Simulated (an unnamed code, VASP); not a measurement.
One calculation of HF3, two programs

```xyz
8
Lattice="2.1401 3.2252 0.0000 2.1401 -3.2252 0.0000 0.0000 0.0000 -6.2775" Properties=species:S:1:pos:R:3 pbc="T T T"
H     2.1401   -1.8461   -4.7082
H     2.1401    1.8461   -1.5694
F     2.7949   -0.3393   -4.7082
F     2.7949    0.3393   -1.5694
F     1.0264   -1.3288   -5.8475
F     1.0264   -1.3288   -3.5688
F     1.0264    1.3288   -0.4300
F     1.0264    1.3288   -2.7088
```

Alike in both runs: task single point; functional PBE0; k mesh 3 × 3 × 2; no spin polarisation.

|  | VASP | unnamed code |
| --- | --- | --- |
| version | VASP 6.6.1 | unnamed code |
| potentials or method | VASP PAW PBE potentials, release 64 (H, F) | PAW plane waves |
| plane-wave cutoff (eV) | 520 | 420 |
| occupations | fermi-dirac, width 0.1 eV | fermi-dirac |
| valence electrons in the cell | 44 | 44 |

|  | VASP | unnamed code | unnamed code less VASP |
| --- | --- | --- | --- |
| pressure (GPa) | -11.2 | -10.6 | +0.61 |
| traceless stress, the component that is largest in VASP (GPa) | 9.20 | 9.37 | +0.167 |
| rms of the force components (eV/Å) | 1.268 | 1.280 | +0.0114 |

Atom by atom the forces differ by 0.017 eV/Å (rms over components). The unnamed code's warnings: filled band counts differ across k points, stress exchange threshold loose, stress scf threshold loose.

The k mesh is coarse, so the values compare programs but aren't converged.
